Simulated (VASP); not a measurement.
# TiB4 (Pm-3m) in VASP: notebook, part 2 of 2

VASP 6.6.1.

### 3 Single point, PBE, collinear spin

This run uses another cell than the first one, of 14.92 Å³/atom.

Contents of INCAR:

```
PREC = Accurate
ENCUT = 500
EDIFF = 1E-6
ISMEAR = 0
SIGMA = 0.1
LREAL = False
LASPH = True
NELM = 200
ALGO = Normal
ISIF = 2
LWAVE = False
LCHARG = True
ISPIN = 2
MAGMOM = 1 0 0 0 0
LORBIT = 11
LMAXMIX = 4
GGA = PE
LELF = True
LVHAR = True
NBANDS = 24
GGA_COMPAT = False
```

Contents of KPOINTS:

```
Automatic mesh
0
Gamma
  4 4 4
```

Contents of POSCAR:

```
TiB4
1.0
    4.2100856737      0.0000000000      0.0000000000
    0.0000000000      4.2100856737      0.0000000000
    0.0000000000      0.0000000000      4.2100856737
Ti B
1 4
Direct
    0.0000000000      0.0000000000      0.0000000000
    0.5000000000      0.0000000000      0.0000000000
    0.0000000000      0.5000000000      0.0000000000
    0.0000000000      0.0000000000      0.5000000000
    0.5000000000      0.5000000000      0.5000000000
```

Potentials or basis: VASP PAW PBE potentials, release 64 (Ti_sv, B).

Run with:

```console
$ cat potpaw_PBE.64/Ti_sv/POTCAR potpaw_PBE.64/B/POTCAR > POTCAR
$ mpirun -np 1 vasp_std > vasp.out
```

Wall time 64 s (1 thread of Intel Xeon (Emerald Rapids), shared host); peak memory 0.2 GiB.

The run converged. Its results:

* Free energy: -21.9987 eV
* Pressure: -0.3 GPa
* Band gap on the k mesh: zero (filled and empty bands overlap)
* Net moment: 0.00 μB per cell
* Valence electrons inside the program's atomic spheres: Ti 10.74; B 1.56, 1.30 (each value once)

Levels at points of the mesh, in eV from the Fermi level:
Spin up:
```csv
k point,band 8,band 9,band 10,band 11,band 12,band 13,band 14,band 15
"(0.00, 0.00, 0.00)",-2.19,-1.23,-1.23,-1.23,2.24,2.24,2.24,3.27
"(0.50, 0.00, 0.00)",-1.84,-1.22,-0.64,-0.64,0.39,0.39,2.07,2.31
"(0.50, 0.50, 0.00)",-4.94,-1.54,-0.97,-0.05,0.05,0.05,1.35,1.35
"(0.50, 0.50, 0.50)",-3.91,-2.94,-2.94,-2.94,-2.47,-0.94,-0.94,3.35
```
Spin down:
```
           k point  band 7  band 8  band 9  band 10  band 11  band 12  band 13  band 14  band 15  band 16
(0.00, 0.00, 0.00)   -4.17   -2.19   -1.23    -1.23    -1.23     2.24     2.24     2.24     3.27     3.27
(0.50, 0.00, 0.00)   -3.97   -1.84   -1.22    -0.64    -0.64     0.39     0.39     2.07     2.31     2.82
(0.50, 0.50, 0.00)   -4.94   -4.94   -1.54    -0.97    -0.05     0.05     0.05     1.35     1.35     1.83
(0.50, 0.50, 0.50)   -3.99   -3.91   -2.94    -2.94    -2.94    -2.47    -0.94    -0.94     3.35     3.35
```

Caveat: the k points lie up to 0.37 Å⁻¹ apart, too coarse for converged energies and pressures of a metal.

### 4 Single point, PBE

This run uses another cell than the first one, of 14.82 Å³/atom.

Contents of INCAR:

```
SYSTEM = TiB4
  PREC = Accurate
  ENCUT = 500
  EDIFF = 1E-6
  ISMEAR = 0
  SIGMA = 0.1
  LREAL = .False.
  LASPH = .True.
  NELM = 120
  ALGO = Normal
  ISIF = 2
  LWAVE = .False.
  LCHARG = .False.
  GGA = PE
  NBANDS = 20
  GGA_COMPAT = .False.
```

Contents of KPOINTS:

```
regular mesh
0
Gamma
  10 10 10
  0 0 0
```

Changes to POSCAR since step 3:

```diff
@@ -2,5 +2,5 @@
 1.0
-    4.2100856737      0.0000000000      0.0000000000
-    0.0000000000      4.2100856737      0.0000000000
-    0.0000000000      0.0000000000      4.2100856737
+    4.2000507205      0.0000000000      0.0000000000
+    0.0000000000      4.2000507205      0.0000000000
+    0.0000000000      0.0000000000      4.2000507205
 Ti B
```

Run with:

```console
$ cat potpaw_PBE.64/Ti_sv/POTCAR potpaw_PBE.64/B/POTCAR > POTCAR
$ mpirun -np 1 vasp_std > vasp.out
```

Run time: 75 s. Hardware: 1 thread of Intel Xeon (Emerald Rapids), shared host; peak memory 0.22 GiB.

The run converged. Its results:

```
Free energy            : -22.1325 eV
Pressure               : -0.2 GPa
Band gap on the k mesh : zero (bands 12 and 13 overlap by 3.22 eV)
```

Levels at points of the mesh, in eV from the Fermi level:
```tsv
k point	band 9	band 10	band 11	band 12	band 13	band 14	band 15	band 16
(0.00, 0.00, 0.00)	-1.35	-1.35	-1.35	2.21	2.21	2.21	3.17	3.17
(0.50, 0.00, 0.00)	-1.26	-0.75	-0.75	0.33	0.33	1.98	2.29	2.65
(0.50, 0.50, 0.00)	-1.58	-1.02	-0.16	-0.02	-0.02	1.24	1.24	1.80
(0.50, 0.50, 0.50)	-3.08	-3.08	-3.08	-2.52	-0.99	-0.99	3.25	3.25
```

### 5 Relaxation of cell and atoms, PBE

This run uses another cell than the first one, of 14.92 Å³/atom.

Contents of INCAR:

```
SYSTEM = TiB4
PREC = Accurate
ENCUT = 500
EDIFF = 1E-7
ISMEAR = 0
SIGMA = 0.1
LREAL = .False.
LASPH = .True.
NELM = 120
ALGO = Normal
ISIF = 3
LWAVE = .False.
LCHARG = .False.
GGA = PE
IBRION = 2
NSW = 100
EDIFFG = -0.01
GGA_COMPAT = .False.
NELMIN = 4
```

Contents of KPOINTS:

```
Automatic mesh
0
Gamma
  10 10 10
  0 0 0
```

Changes to POSCAR since step 4:

```diff
@@ -2,5 +2,5 @@
 1.0
-    4.2000507205      0.0000000000      0.0000000000
-    0.0000000000      4.2000507205      0.0000000000
-    0.0000000000      0.0000000000      4.2000507205
+    4.2100856737      0.0000000000      0.0000000000
+    0.0000000000      4.2100856737      0.0000000000
+    0.0000000000      0.0000000000      4.2100856737
 Ti B
```

Run with:

```console
$ cat potpaw_PBE.64/Ti_sv/POTCAR potpaw_PBE.64/B/POTCAR > POTCAR
$ mpirun -np 1 vasp_std > vasp.out
```

It took 3.3 min on 1 thread of Intel Xeon (Emerald Rapids), shared host; peak memory 0.22 GiB.

The run converged. Its results:

- Free energy: -22.1329 eV
- Relaxed volume: 14.75 Å³/atom
- Relaxed cell: a = 4.194 Å, b = 4.194 Å, c = 4.194 Å, α = 90.00°, β = 90.00°, γ = 90.00°
- Space group after relaxing (to 0.1 Å): Pm-3m (No. 221)
- Energy gained by relaxing: 0.3 meV/atom
- Ionic steps: 3
- Pressure after relaxing: 0.0 GPa
- Band gap on the k mesh: zero (bands 12 and 13 overlap by 3.23 eV)

Step by step:
```csv
step,energy change (eV),largest force (eV/Å),pressure (GPa),volume (Å³)
1,0.0000,0.0000,-0.64,74.62
2,-0.0016,0.0000,-0.15,73.98
3,-0.0017,0.0000,0.01,73.77
```

Final structure:
```
Ti B
1.0
     4.19404    0.00000    0.00000
     0.00000    4.19404    0.00000
     0.00000    0.00000    4.19404
Ti B
1 4
Direct
  0.00000 0.00000 0.00000
  0.50000 0.00000 0.00000
  0.00000 0.50000 0.00000
  0.00000 0.00000 0.50000
  0.50000 0.50000 0.50000
```

Levels at points of the mesh, in eV from the Fermi level:
```tsv
k point	band 10	band 11	band 12	band 13	band 14	band 15
(0.00, 0.00, 0.00)	-1.36	-1.36	2.22	2.22	2.22	3.18
(0.50, 0.00, 0.00)	-0.76	-0.76	0.33	0.33	1.98	2.29
(0.50, 0.50, 0.00)	-1.02	-0.15	-0.03	-0.03	1.25	1.25
(0.50, 0.50, 0.50)	-3.10	-3.10	-2.52	-0.99	-0.99	3.26
```

### 6 Overview

```tsv
task	spin	cell	k mesh	gap on the mesh (eV)	pressure (GPa)
single point	off	a = 3.814 Å, 5 atoms	4 × 4 × 4	none	21.7
single point	collinear	a = 4.210 Å, 5 atoms	4 × 4 × 4	none	-0.3
single point	off	a = 4.200 Å, 5 atoms	10 × 10 × 10	none	-0.2
relaxation of cell and atoms	off	relaxed from a = 4.210 Å, 5 atoms	10 × 10 × 10	none	0.0
```

Alike in all rows: level PBE; potentials or basis VASP PAW PBE potentials, release 64 (Ti_sv, B); cutoff (eV) 500; smearing gaussian 0.1 eV.

Caveats: some runs use coarse meshes.

Total energies depend on the potentials used, so only differences within one code and one set of settings carry meaning.
